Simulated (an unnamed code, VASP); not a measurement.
One calculation of Hf2Si, two programs

```xyz
6
Lattice="-3.2919 3.2919 2.5966 3.2919 -3.2919 2.5966 3.2919 3.2919 -2.5966" Properties=species:S:1:pos:R:3 pbc="T T T"
Hf    1.0330    2.2589    2.5966
Hf    2.2589   -1.0330    2.5966
Hf    2.2589    1.0330    0.0000
Hf    1.0330    4.3249    0.0000
Si    0.0000    0.0000    3.8949
Si    0.0000    0.0000    1.2983
```

Alike in both runs: task single point; functional LDA; k mesh 10 × 10 × 10; occupations gaussian, width 0.1 eV; no spin polarisation.

|  | VASP | unnamed code |
| --- | --- | --- |
| version | VASP 6.6.1 | unnamed code |
| potentials or method | VASP PAW LDA potentials, release 64 (Hf_pv, Si), cutoff 520 eV | scalar-relativistic, plane waves, PAW |
| valence electrons in the cell | 48 | 112 |

|  | VASP | unnamed code | unnamed code less VASP |
| --- | --- | --- | --- |
| gap on the k mesh at the Fermi level (eV) | none | none | - |
| pressure (GPa) | -8.0 | -8.2 | -0.17 |
| traceless stress, the component that is largest in VASP (GPa) | 0.33 | 0.30 | -0.030 |
| rms of the force components (eV/Å) | 0.009 | 0.009 | +0.0003 |

LDA's correlation is that of Perdew and Zunger in VASP and of Perdew and Wang (1992) in the unnamed code. Atom by atom the forces differ by 0.000 eV/Å (rms over components). A gap of «none» marks a metal or a gap that the smearing closes. VASP's potentials hold 48 valence electrons a cell and the unnamed code's 112, so a difference there can come from the potentials and not from the codes.

Spin-orbit coupling is off throughout.

Run times:

|  | VASP | unnamed code |
| --- | --- | --- |
| wall time | not given | 144 s |
| run on | 1 core | 1 thread |
| processor | Intel Xeon Platinum 8488C (Sapphire Rapids) | AMD EPYC 7R13 (Zen 3) |
| launch command | `mpirun -np 1 vasp_std > vasp.out` | `dft run input.yaml --threads 1 --pin off --max-ram 2560MiB --backend cpu --events-out ev --progress --plain --runs-dir out` |

Each run was timed once on a shared host, so it is rough. A time includes anything else that the run computed. The unnamed code was a development build. These times show the scale of the cost.
